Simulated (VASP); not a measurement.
# Li (P6_3/mmc) in VASP: notebook

Li is run at these levels: PBEsol; tasks: single point.

Program: VASP 6.6.1. These are calculated values, not measurements. Logs are shortened: lines on timing, memory, paths and dates and some standing lists are left out, and cuts for length are marked.

### 1 The cell of the first run

It takes space group P6_3/mmc (No. 194, hexagonal). The conventional cell has a = 2.562 Å, b = 2.562 Å, c = 4.030 Å, α = 90.00°, β = 90.00°, γ = 120.00°. Within 3.3 Å of Li (site symmetry -6m2) lie 12 Li at 2.50 to 2.56 Å.

This isn't the form of Li at room conditions, which is bcc.

### 2 Single point, PBEsol

Input file INCAR:

```
SYSTEM = Li
PREC = Accurate
ENCUT = 750
EDIFF = 1E-6
ISMEAR = -1
SIGMA = 0.1
LREAL = .False.
LASPH = .True.
NELM = 120
ALGO = Normal
ISIF = 2
LWAVE = .False.
LCHARG = .True.
GGA = PS
LELF = .True.
LVHAR = .True.
NBANDS = 10
GGA_COMPAT = .False.
```

Input file KPOINTS:

```
Automatic mesh
0
Gamma
  8 8 5
  0 0 0
```

Input file POSCAR:

```
Li
1.0
    2.5618791272      0.0000000000      0.0000000000
   -1.2809395636      2.2186524056      0.0000000000
    0.0000000000      0.0000000000      4.0299006196
Li
2
Direct
    0.3333333333      0.6666666667      0.2500000000
    0.6666666667      0.3333333333      0.7500000000
```

Potentials or basis: VASP PAW PBE potentials, release 64 (Li_sv).

Run with:

```
> cat potpaw_PBE.64/Li_sv/POTCAR > POTCAR
> mpirun -np 1 vasp_std > vasp.out
```

OUTCAR:

```text
SYSTEM = Li
   PREC = Accurate
   ENCUT = 750
   EDIFF = 1E-6
   ISMEAR = -1
   LREAL = .False.
   LASPH = .True.
   NELM = 120
   ISIF = 2
   GGA = PS

 ion  position               nearest neighbor table
   1  0.333  0.667  0.250-   2 2.50   2 2.50   2 2.50   2 2.50   2 2.50   2 2.50
   2  0.667  0.333  0.750-   1 2.50   1 2.50   1 2.50   1 2.50   1 2.50   1 2.50

  LATTYP: Found a hexagonal cell.
 ALAT       =     2.5618791272
 C/A-ratio  =     1.5730252754

  Lattice vectors:

 A1 = (   2.5618791272,   0.0000000000,   0.0000000000)
 A2 = (  -1.2809395636,   2.2186524056,   0.0000000000)
 A3 = (   0.0000000000,   0.0000000000,   4.0299006196)

Analysis of symmetry for initial positions (statically):
=====================================================================
 Subroutine PRICEL returns:
 Original cell was already a primitive cell.

 Routine SETGRP: Setting up the symmetry group for a
 hexagonal supercell.

 Subroutine GETGRP returns: Found 24 space group operations
 (whereof 12 operations were pure point group operations)
 out of a pool of 24 trial point group operations.

The static configuration has the point symmetry D_3d.
 The point group associated with its full space group is D_6h.

Analysis of symmetry for dynamics (positions and initial velocities):
=====================================================================
 Subroutine PRICEL returns:
 Original cell was already a primitive cell.

 Routine SETGRP: Setting up the symmetry group for a
 hexagonal supercell.

 Subroutine GETGRP returns: Found 24 space group operations
 (whereof 12 operations were pure point group operations)
 out of a pool of 24 trial point group operations.

The dynamic configuration has the point symmetry D_3d.
 The point group associated with its full space group is D_6h.

 Subroutine INISYM returns: Found 24 space group operations
 (whereof 12 operations are pure point group operations),
 and found     1 'primitive' translations

----------------------------------------------------------------------------------------

                                     Primitive cell

  volume of cell :      22.9056

  direct lattice vectors                    reciprocal lattice vectors
     2.561879127  0.000000000  0.000000000     0.390338478  0.225362025  0.000000000
    -1.280939564  2.218652406  0.000000000     0.000000000  0.450724051  0.000000000
     0.000000000  0.000000000  4.029900620     0.000000000  0.000000000  0.248145077

[... 89 lines left out ...]
   ISIF   =      2    stress and relaxation
   ISYM   =      2    0-nonsym 1-usesym 2-fastsym
   POTIM  = 0.5000    time-step for ionic-motion
   TEBEG  =    0.0;   TEEND  =   0.0 temperature during run
   PSTRESS=    0.0 pullay stress
   NELECT =       6.0000    total number of electrons
   NUPDOWN=      -1.0000    fix difference up-down
   EMIN   =  10.00;   EMAX   =-10.00  energy-range for DOS
   EFERMI =   0.00;   METHOD = LEGACY
   ISMEAR =    -1;   SIGMA  =   0.10  broadening in eV -4-tet -1-fermi 0-gaus
   EFERMI_NEDOS =   21; number of points for ismear=-14 and -15
   IALGO  =     38    algorithm
   IMIX   =      4    mixing-type and parameters
     AMIX     =   0.40;   BMIX     =  1.00
     AMIX_MAG =   1.60;   BMIX_MAG =  1.00
  volume/ion in A,a.u.               =      11.45        77.29
  Fermi-wavevector in a.u.,A,eV,Ry     =   1.047477  1.979445 14.928422  1.097208
  Thomas-Fermi vector in A             =   2.182359
   LORBIT       =      0    0 simple, 1 ext, 2 COOP (PROOUT), +10 PAW based schemes
   GGA     = PS    functional components
   LHFCALC =     F    Hartree Fock is set to
   AEXX    =    0.0000 exact exchange contribution
   IVDW    =     0    specifies the selected vdW correction
   LEPSILON=     F    determine dielectric tensor
   LRPA    =     F    only Hartree local field effects (RPA)
 non-spin polarized calculation
  energy-cutoff  :      750.00
  volume of cell :       22.91
 maximum number of plane-waves:      1085
 NGX is ok and might be reduce to    24

 number of electron       5.9999999 magnetization

 Free energy of the ion-electron system (eV)
  ---------------------------------------------------
  ext. energy  EPLUGINS =         0.00000000
  ---------------------------------------------------
  free energy    TOTEN  =        -3.22569989 eV

  energy without entropy =       -3.20132550  energy(sigma->0) =       -3.21351270

 E-fermi :   2.6514     XC(G=0):  -8.5730

 val. band max:        2.6331499337   @ k =   0.0000   0.0000   0.0000
 cond. band min:       2.8569272863   @ k =   0.2500   0.2500   0.4000
 fundamental gap:      0.2237773526
 Fermi energy:         2.6513518619

 k-point     1 :       0.0000    0.0000    0.0000
  band No.  band energies     occupation
      1     -42.5181      2.00000
      2     -42.3480      2.00000
      3      -1.4279      2.00000
      4       2.6331      1.09076
      5       8.3964      0.00000
      6      20.3356      0.00000
      7      20.3356      0.00000
      8      22.3906      0.00000
      9      22.3906      0.00000
     10      24.9537      0.00000
[... 287 lines left out ...]
 k-point    24 :       0.3750    0.0000    0.4000
  band No.  band energies     occupation
      1     -42.3698      2.00000
      2     -42.3450      2.00000
      3       1.8838      1.99907
      4       2.9989      0.06001
      5       9.5055      0.00000
      6      10.8179      0.00000
      7      16.2553      0.00000
      8      16.4501      0.00000
      9      17.9516      0.00000
     10      19.9838      0.00000

 [... further k-points ...]

------------------------ aborting loop because EDIFF is reached ----------------------------------------

  FORCE on cell =-STRESS in cart. coord.  units (eV):
  Direction    XX          YY          ZZ          XY          YZ          ZX
  --------------------------------------------------------------------------------------
  -------------------------------------------------------------------------------------
  Total        2.8091611      2.8091611      2.8088967      0.0000000      0.0000000      0.0000000
  in kB      196.4920497    196.4920497    196.4735594      0.0000000      0.0000000      0.0000000
  external PRESSURE =     196.4858862 kB  Pullay stress =       0.0000000 kB

 VOLUME and BASIS-vectors are now :
 -----------------------------------------------------------------------------
  energy-cutoff  :      750.00
  volume of cell :       22.91
      direct lattice vectors                 reciprocal lattice vectors
     2.561879127  0.000000000  0.000000000     0.390338478  0.225362025  0.000000000
    -1.280939564  2.218652406  0.000000000     0.000000000  0.450724051  0.000000000
     0.000000000  0.000000000  4.029900620     0.000000000  0.000000000  0.248145077

 POSITION                                       TOTAL-FORCE (eV/Angst)
 -----------------------------------------------------------------------------------
     -0.00000      1.47910      1.00748        -0.000000     -0.000000      0.000000
      1.28094      0.73955      3.02243         0.000000      0.000000      0.000000
 -----------------------------------------------------------------------------------
    total drift:                               -0.000000      0.000000      0.000000

  FREE ENERGIE OF THE ION-ELECTRON SYSTEM (eV)
  ---------------------------------------------------
  free  energy   TOTEN  =        -3.2256998895 eV

  energy  without entropy=       -3.2013255010  energy(sigma->0) =       -3.21351270
```

Wall time 7.3 s (1 thread of Intel Xeon (Emerald Rapids), shared host); peak memory 0.14 GiB.

What came out:

| Quantity | Value |
| --- | --- |
| Free energy | -3.2257 eV |
| Pressure | 19.6 GPa |
| Band gap on the k mesh | zero (bands 3 and 4 overlap by 3.90 eV) |

Caveat: the cell stands under pressure; the PAW data sets were made with another functional, which shifts forces and pressure a little.

### 3 Single point, PBEsol

INCAR: that of step 2 with these lines changed.

```diff
@@ -12,7 +12,5 @@
 LWAVE = .False.
-LCHARG = .True.
+LCHARG = .False.
 GGA = PS
-LELF = .True.
-LVHAR = .True.
-NBANDS = 10
+NBANDS = 14
 GGA_COMPAT = .False.
```

Input file KPOINTS:

```
regular mesh
0
Gamma
  8 8 3
  0 0 0
```

Input file POSCAR:

```
Li
1.0
    2.8432889290     -0.0000027049      0.0000000000
   -1.4216421220      2.4623617953      0.0000000000
    0.0000000000      0.0000000000      9.0337486407
Li
4
Direct
    0.0000000000      0.0000000000      0.0000000000
    0.3333333333      0.6666666667      0.2500000000
    0.0000000000      0.0000000000      0.5000000000
    0.6666666667      0.3333333333      0.7500000000
```

Potentials or basis: VASP PAW PBE potentials, release 64 (Li_sv).

Run with:

```
> cat potpaw_PBE.64/Li_sv/POTCAR > POTCAR
> mpirun -np 1 vasp_std > vasp.out
```

Run time: 25 s. Hardware: 1 thread of Intel Xeon (Emerald Rapids), shared host; peak memory 0.23 GiB.

It converged, with:

| Quantity | Value |
| --- | --- |
| Free energy | -7.6735 eV |
| Pressure | 4.8 GPa |
| Band gap on the k mesh | zero (bands 6 and 7 overlap by 4.06 eV) |

Levels at points of the mesh, in eV from the Fermi level:
| k point | band 3 | band 4 | band 5 | band 6 | band 7 | band 8 | band 9 | band 10 |
| --- | --- | --- | --- | --- | --- | --- | --- | --- |
| (0.00, 0.00, 0.00) | -45.43 | -45.40 | -3.80 | -2.55 | -2.55 | 0.11 | 4.13 | 10.05 |
| (0.50, 0.00, 0.00) | -45.40 | -45.39 | -0.15 | 0.59 | 0.74 | 1.53 | 4.26 | 4.27 |

Caveat: the cell stands under pressure; the PAW data sets were made with another functional, which shifts forces and pressure a little.

The gap in the log of VASP goes by the Fermi energy; the results here count the filled bands.